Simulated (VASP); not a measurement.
# SnTe (Fm-3m) in VASP: single point with PBE

Aim: the single point of SnTe with PBE.

Program: VASP 6.6.1. These are calculated values, not measurements. Logs are shortened: lines on timing, memory, paths and dates and some standing lists are left out, and cuts for length are marked.

**1. The cell of the first run**

The structure is cubic, space group Fm-3m (No. 225). Conventional cell: a = 6.410 Å, b = 6.410 Å, c = 6.410 Å, α = 90.00°, β = 90.00°, γ = 90.00°. Sn (site symmetry m-3m) has 6 Te at 3.20 Å within 4.2 Å. Within 4.2 Å of Te (site symmetry m-3m) lie 6 Sn at 3.20 Å.

**2. Single point, PBE**

File INCAR:

```
ALGO = Normal
EDIFF = 1E-6
ENCUT = 500
GGA = PE
GGA_COMPAT = False
ISIF = 2
ISMEAR = 0
LASPH = True
LCHARG = False
LREAL = False
LWAVE = False
NBANDS = 28
NELM = 120
PREC = Accurate
SIGMA = 0.1
```

File KPOINTS:

```
k-points
0
Gamma
  4 4 4
```

File POSCAR:

```
SnTe
1.0
    4.5324296884      0.0000000000      0.0000000000
    0.0000000000      4.5324296884      0.0000000000
    0.0000000000      0.0000000000      6.4098235358
Sn Te
2 2
Direct
    0.0000000000      0.0000000000      0.0000000000
    0.5000000000      0.5000000000      0.5000000000
    0.5000000000      0.5000000000      0.0000000000
    0.0000000000      0.0000000000      0.5000000000
```

Potentials or basis: VASP PAW PBE potentials, release 64 (Sn_d, Te).

The run is started by

```sh
$ cat potpaw_PBE.64/Sn_d/POTCAR potpaw_PBE.64/Te/POTCAR > POTCAR
$ mpirun -np 1 vasp_std > vasp.out
```

OUTCAR:

```text
EDIFF = 1E-6
   ENCUT = 500
   GGA = PE
   ISIF = 2
   ISMEAR = 0
   LASPH = True
   LREAL = False
   NELM = 120
   PREC = Accurate

 ion  position               nearest neighbor table
   1  0.000  0.000  0.000-   4 3.20   4 3.20   3 3.20   3 3.20   3 3.20   3 3.20
   2  0.500  0.500  0.500-   3 3.20   3 3.20   4 3.20   4 3.20   4 3.20   4 3.20
   3  0.500  0.500  0.000-   2 3.20   2 3.20   1 3.20   1 3.20   1 3.20   1 3.20
   4  0.000  0.000  0.500-   1 3.20   1 3.20   2 3.20   2 3.20   2 3.20   2 3.20

  LATTYP: Found a simple tetragonal cell.
 ALAT       =     4.5324296884
 C/A-ratio  =     1.4142135624

  Lattice vectors:

 A1 = (   4.5324296884,   0.0000000000,   0.0000000000)
 A2 = (   0.0000000000,   4.5324296884,   0.0000000000)
 A3 = (   0.0000000000,   0.0000000000,   6.4098235358)

Analysis of symmetry for initial positions (statically):
=====================================================================
 Subroutine PRICEL returns following result:

  LATTYP: Found a face centered cubic cell.
 ALAT       =     6.4098235358

  Lattice vectors:

 A1 = (  -2.2662148442,  -2.2662148442,  -3.2049117679)
 A2 = (   2.2662148442,  -2.2662148442,  -3.2049117679)
 A3 = (   0.0000000000,  -4.5324296884,  -0.0000000000)

   2 primitive cells build up your supercell.

 Routine SETGRP: Setting up the symmetry group for a
 simple tetragonal supercell.

 Subroutine GETGRP returns: Found 16 space group operations
 (whereof 16 operations were pure point group operations)
 out of a pool of 16 trial point group operations.

The static configuration has the point symmetry D_4h.

Analysis of symmetry for dynamics (positions and initial velocities):
=====================================================================
 Subroutine PRICEL returns following result:

  LATTYP: Found a face centered cubic cell.
 ALAT       =     6.4098235358

  Lattice vectors:

 A1 = (  -2.2662148442,  -2.2662148442,  -3.2049117679)
 A2 = (   2.2662148442,  -2.2662148442,  -3.2049117679)
 A3 = (   0.0000000000,  -4.5324296884,  -0.0000000000)

   2 primitive cells build up your supercell.

 Routine SETGRP: Setting up the symmetry group for a
 simple tetragonal supercell.

 Subroutine GETGRP returns: Found 16 space group operations
 (whereof 16 operations were pure point group operations)
 out of a pool of 16 trial point group operations.

The dynamic configuration has the point symmetry D_4h.

 Subroutine INISYM returns: Found 16 space group operations
 (whereof 16 operations are pure point group operations),
 and found     2 'primitive' translations

----------------------------------------------------------------------------------------

                                     Primitive cell

  volume of cell :      65.8382

  direct lattice vectors                    reciprocal lattice vectors
    -2.266214844 -2.266214844 -3.204911768    -0.220632215  0.000000000 -0.156010535
     2.266214844 -2.266214844 -3.204911768     0.220632215  0.000000000 -0.156010535
     0.000000000 -4.532429688 -0.000000000    -0.000000000 -0.220632215  0.156010535

  length of vectors
     4.532429688  4.532429688  4.532429688     0.270218173  0.270218173  0.270218173

  position of ions in fractional coordinates (direct lattice)
     0.000000000  0.000000000  0.000000000
     0.500000000  0.500000000  0.500000000

  ion indices of the primitive-cell ions
   primitive index   ion index
                 1           1
                 2           4

----------------------------------------------------------------------------------------

 KPOINTS: k-points

Automatic generation of k-mesh.
 Grid dimensions read from file:
 generate k-points for:    4    4    4

 Generating k-lattice:

  Cartesian coordinates                     Fractional coordinates (reciprocal lattice)
     0.055158054  0.000000000  0.000000000     0.250000000  0.000000000  0.000000000
     0.000000000  0.055158054  0.000000000     0.000000000  0.250000000  0.000000000
     0.000000000  0.000000000  0.039002634     0.000000000  0.000000000  0.250000000

  Length of vectors
     0.055158054  0.055158054  0.039002634

  Shift w.r.t. Gamma in fractional coordinates (k-lattice)
     0.000000000  0.000000000  0.000000000

 Subroutine IBZKPT returns following result:
 ===========================================

 Found     18 irreducible k-points:

 Following reciprocal coordinates:
            Coordinates               Weight
  0.000000  0.000000  0.000000      1.000000
  0.250000  0.000000  0.000000      4.000000
  0.500000  0.000000  0.000000      2.000000
  0.250000  0.250000  0.000000      4.000000
  0.500000  0.250000  0.000000      4.000000
  0.500000  0.500000  0.000000      1.000000
[... 10 lines left out ...]
  0.500000  0.250000  0.500000      4.000000
  0.500000  0.500000  0.500000      1.000000
   k-points           NKPTS =     18   k-points in BZ     NKDIM =     18   number of bands    NBANDS=     28
   number of dos      NEDOS =    301   number of ions     NIONS =      4
   total plane-waves  NPLWV =  62208
   dimension x,y,z NGX =    36 NGY =   36 NGZ =   48
   dimension x,y,z NGXF=    72 NGYF=   72 NGZF=   96
   ions per type =               2   2
   NGX,Y,Z   is equivalent  to a cutoff of  13.20, 13.20, 12.45 a.u.
   NGXF,Y,Z  is equivalent  to a cutoff of  26.41, 26.41, 24.90 a.u.
 SYSTEM =  unknown system
   PREC   = accura    normal or accurate (medium, high low for compatibility)
   ISTART =      0    job   : 0-new  1-cont  2-samecut
   ICHARG =      2    charge: 1-file 2-atom 10-const
   ISPIN  =      1    spin polarized calculation?
   LNONCOLLINEAR =      F non collinear calculations
   LSORBIT =      F    spin-orbit coupling
   LASPH  =      T    aspherical Exc in radial PAW
   ENCUT  =  500.0 eV  36.75 Ry    6.06 a.u.   8.26  8.26 11.69*2*pi/ulx,y,z
   NELM   =    120;   NELMIN=  2; NELMDL= -5     # of ELM steps
   EDIFF  = 0.1E-05   stopping-criterion for ELM
   LREAL  =      F    real-space projection
   EDIFFG = 0.1E-04   stopping-criterion for IOM
   NSW    =      0    number of steps for IOM
   IBRION =     -1    ionic relax: 0-MD 1-quasi-New 2-CG
   NFREE  =      0    steps in history (QN), initial steepest desc. (CG)
   ISIF   =      2    stress and relaxation
   ISYM   =      2    0-nonsym 1-usesym 2-fastsym
   POTIM  = 0.5000    time-step for ionic-motion
   TEBEG  =    0.0;   TEEND  =   0.0 temperature during run
   PSTRESS=    0.0 pullay stress
   NELECT =      40.0000    total number of electrons
   NUPDOWN=      -1.0000    fix difference up-down
   EMIN   =  10.00;   EMAX   =-10.00  energy-range for DOS
   EFERMI =   0.00;   METHOD = LEGACY
   ISMEAR =     0;   SIGMA  =   0.10  broadening in eV -4-tet -1-fermi 0-gaus
   EFERMI_NEDOS =   21; number of points for ismear=-14 and -15
   IALGO  =     38    algorithm
   IMIX   =      4    mixing-type and parameters
     AMIX     =   0.40;   BMIX     =  1.00
     AMIX_MAG =   1.60;   BMIX_MAG =  1.00
  volume/ion in A,a.u.               =      32.92       222.15
  Fermi-wavevector in a.u.,A,eV,Ry     =   1.100505  2.079653 16.478174  1.211112
  Thomas-Fermi vector in A             =   2.236917
   LORBIT       =      0    0 simple, 1 ext, 2 COOP (PROOUT), +10 PAW based schemes
   GGA     = PE    functional components
   LHFCALC =     F    Hartree Fock is set to
   AEXX    =    0.0000 exact exchange contribution
   IVDW    =     0    specifies the selected vdW correction
   LEPSILON=     F    determine dielectric tensor
   LRPA    =     F    only Hartree local field effects (RPA)
 non-spin polarized calculation
 Gauss-broadening in eV      SIGMA  =   0.10
  energy-cutoff  :      500.00
  volume of cell :      131.68
 maximum number of plane-waves:      3400
 NGX is ok and might be reduce to    36

 number of electron      40.0000020 magnetization

 Free energy of the ion-electron system (eV)
  ---------------------------------------------------
  ext. energy  EPLUGINS =         0.00000000
  ---------------------------------------------------
  free energy    TOTEN  =       -15.12012490 eV

  energy without entropy =      -15.11353060  energy(sigma->0) =      -15.11682775

 E-fermi :   6.3446     XC(G=0):  -9.2727

 val. band max:        6.3186853251   @ k =   0.5000   0.0000   0.5000
 cond. band min:       6.3705149476   @ k =   0.5000   0.0000   0.5000
 fundamental gap:      0.0518296225
 Fermi energy:         6.3446001362

 k-point     1 :       0.0000    0.0000    0.0000
  band No.  band energies     occupation
      1     -15.5812      2.00000
      2     -15.5682      2.00000
      3     -15.5664      2.00000
      4     -15.5656      2.00000
      5     -15.5645      2.00000
      6     -15.5645      2.00000
[... 20 lines left out ...]
     27      11.1707      0.00000
     28      11.1728      0.00000

 k-point     2 :       0.2500    0.0000    0.0000
  band No.  band energies     occupation
      1     -15.5778      2.00000
      2     -15.5687      2.00000
      3     -15.5681      2.00000
      4     -15.5655      2.00000
      5     -15.5641      2.00000
      6     -15.5631      2.00000
[... 20 lines left out ...]
     27      11.0933      0.00000
     28      11.5700      0.00000

 k-point     3 :       0.5000    0.0000    0.0000
  band No.  band energies     occupation
      1     -15.5722      2.00000
      2     -15.5722      2.00000
      3     -15.5691      2.00000
      4     -15.5691      2.00000
      5     -15.5620      2.00000
      6     -15.5620      2.00000
[... 20 lines left out ...]
     27      12.2348      0.00000
     28      12.2348      0.00000

 k-point     4 :       0.2500    0.2500    0.0000
  band No.  band energies     occupation
      1     -15.5766      2.00000
      2     -15.5729      2.00000
      3     -15.5667      2.00000
      4     -15.5659      2.00000
      5     -15.5658      2.00000
      6     -15.5617      2.00000
[... 392 lines left out ...]
     27      12.2349      0.00000
     28      12.2349      0.00000

 k-point    17 :       0.5000    0.2500    0.5000
  band No.  band energies     occupation
      1     -15.5728      2.00000
      2     -15.5728      2.00000
      3     -15.5699      2.00000
      4     -15.5699      2.00000
      5     -15.5619      2.00000
      6     -15.5619      2.00000
[... 20 lines left out ...]
     27      12.3666      0.00000
     28      12.3666      0.00000

 k-point    18 :       0.5000    0.5000    0.5000
  band No.  band energies     occupation
      1     -15.5752      2.00000
      2     -15.5752      2.00000
      3     -15.5681      2.00000
      4     -15.5681      2.00000
      5     -15.5617      2.00000
      6     -15.5617      2.00000
[... 20 lines left out ...]
     27      12.2007      0.00000
     28      12.2007      0.00000

------------------------ aborting loop because EDIFF is reached ----------------------------------------

  FORCE on cell =-STRESS in cart. coord.  units (eV):
  Direction    XX          YY          ZZ          XY          YZ          ZX
  --------------------------------------------------------------------------------------
  -------------------------------------------------------------------------------------
  Total       -0.1297350     -0.1297350     -0.1712583      0.0000000      0.0000000      0.0000000
  in kB       -1.5785538     -1.5785538     -2.0837896      0.0000000      0.0000000      0.0000000
  external PRESSURE =      -1.7469657 kB  Pullay stress =       0.0000000 kB

 VOLUME and BASIS-vectors are now :
 -----------------------------------------------------------------------------
  energy-cutoff  :      500.00
  volume of cell :      131.68
      direct lattice vectors                 reciprocal lattice vectors
     4.532429688  0.000000000  0.000000000     0.220632215  0.000000000  0.000000000
     0.000000000  4.532429688  0.000000000     0.000000000  0.220632215  0.000000000
     0.000000000  0.000000000  6.409823536     0.000000000  0.000000000  0.156010535

 POSITION                                       TOTAL-FORCE (eV/Angst)
 -----------------------------------------------------------------------------------
      0.00000      0.00000      0.00000         0.000000     -0.000000      0.000000
      2.26621      2.26621      3.20491        -0.000000      0.000000     -0.000000
      2.26621      2.26621      0.00000         0.000000     -0.000000      0.000000
      0.00000      0.00000      3.20491         0.000000     -0.000000      0.000000
 -----------------------------------------------------------------------------------
    total drift:                                0.000000      0.000000      0.000000

  FREE ENERGIE OF THE ION-ELECTRON SYSTEM (eV)
  ---------------------------------------------------
  free  energy   TOTEN  =       -15.1201248979 eV

  energy  without entropy=      -15.1135305957  energy(sigma->0) =      -15.11682775
```

Wall time 58 s (1 thread of Intel Xeon 8481C, shared host); peak memory 0.27 GiB.

Results:

```
Free energy            : -15.1201 eV
Pressure               : -0.2 GPa
Band gap on the k mesh : 0.05 eV
```

Caveat: semilocal functionals underestimate gaps, and a narrow one can read as zero; spin-orbit coupling is left out, which moves the levels of the heavy elements.
